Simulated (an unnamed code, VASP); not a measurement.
CuCl in VASP and in the unnamed code

```
CELL_PARAMETERS angstrom
0.00000 2.67876 2.67876
2.67876 0.00000 2.67876
2.67876 2.67876 0.00000
ATOMIC_POSITIONS crystal
Cu 0.00000 0.00000 0.00000
Cl 0.25000 0.25000 0.25000
```

Alike in both runs: task single point; functional PBE-based global hybrid with 40 % exact exchange with a share of 0.4 of exact exchange; k mesh 4 × 4 × 4; no spin polarisation.

|  | VASP | unnamed code |
| --- | --- | --- |
| version | VASP 6.6.1 | unnamed code |
| potentials or method | VASP PAW PBE potentials, release 64 (Cu, Cl) | plane waves |
| plane-wave cutoff (eV) | 520 | 420 |
| occupations | gaussian, width 0.01 eV | fixed |
| valence electrons in the cell | 18 | 26 |

|  | VASP | unnamed code | unnamed code less VASP |
| --- | --- | --- | --- |
| gap on the k mesh at the Fermi level (eV) | 4.69 | 4.72 | +0.030 |
| pressure (GPa) | 2.4 | 2.9 | +0.53 |

VASP's potentials were made for PBE, not for PBE-based global hybrid with 40 % exact exchange. VASP's potentials hold 18 valence electrons a cell and the unnamed code's 26, so a difference there can come from the potentials and not from the codes. The unnamed code's warnings: stress exchange threshold loose, stress scf threshold loose.

The k mesh is coarse, so the values compare programs but aren't converged.

Cost of the runs:

- unnamed code: 8.1 s of wall time on 4 threads of an Arm Neoverse N1, started by `dft run input.yaml --threads 4 --pin off --max-ram 3686MiB --backend cpu --events-out ev --progress --plain --runs-dir out`.

Each run was timed once on a shared host, so it is rough. A run may also have computed things that aren't shown. The unnamed code was a development build.
